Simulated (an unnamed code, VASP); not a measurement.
**Two plane-wave programs on MnAl3**

```
Al Mn
1.0
     0.00000    3.03116    3.03116
     3.03116    0.00000    3.03116
     3.03116    3.03116    0.00000
Al Mn
3 1
Cartesian
  1.5156 1.5156 1.5156
  4.5467 4.5467 4.5467
  3.0312 3.0312 3.0312
  0.0000 0.0000 0.0000
```

Alike in both runs: task single point; functional PBEsol; k mesh 6 × 6 × 6; occupations gaussian, width 0.1 eV; collinear spin.

|  | VASP | unnamed code |
| --- | --- | --- |
| version | VASP 6.6.1 | unnamed code |
| potentials or method | VASP PAW PBE potentials, release 64 (Al, Mn_pv) | scalar-relativistic, plane waves, PAW |
| plane-wave cutoff (eV) | 520 | 420 |
| valence electrons in the cell | 22 | 24 |

|  | VASP | unnamed code | unnamed code less VASP |
| --- | --- | --- | --- |
| gap on the k mesh at the Fermi level (eV) | none | none | - |
| pressure (GPa) | -2.8 | -2.9 | -0.10 |
| net moment per atom (μB) | 0.29 | 0.29 | +0.001 |
| size of the moment on the site where the two differ most (μB) | 1.23 | 1.21 | -0.012 |

VASP's potentials were made for PBE, not for PBEsol. Site moments also hang on the region over which each program counts them. A gap of «none» marks a metal or a gap that the smearing closes. VASP's potentials hold 22 valence electrons a cell and the unnamed code's 24, so a difference there can come from the potentials and not from the codes.

Time and hardware:

- unnamed code: 4.8 s of wall time on 1 thread of an Arm Neoverse V1, started by `dft run input.yaml --threads 1 --pin off --max-ram 2560MiB --backend cpu --events-out ev --progress --plain --runs-dir out`.

Each time is that of a single run on a shared host, so it is rough. A time includes anything else that the run computed. The unnamed code was a development build.
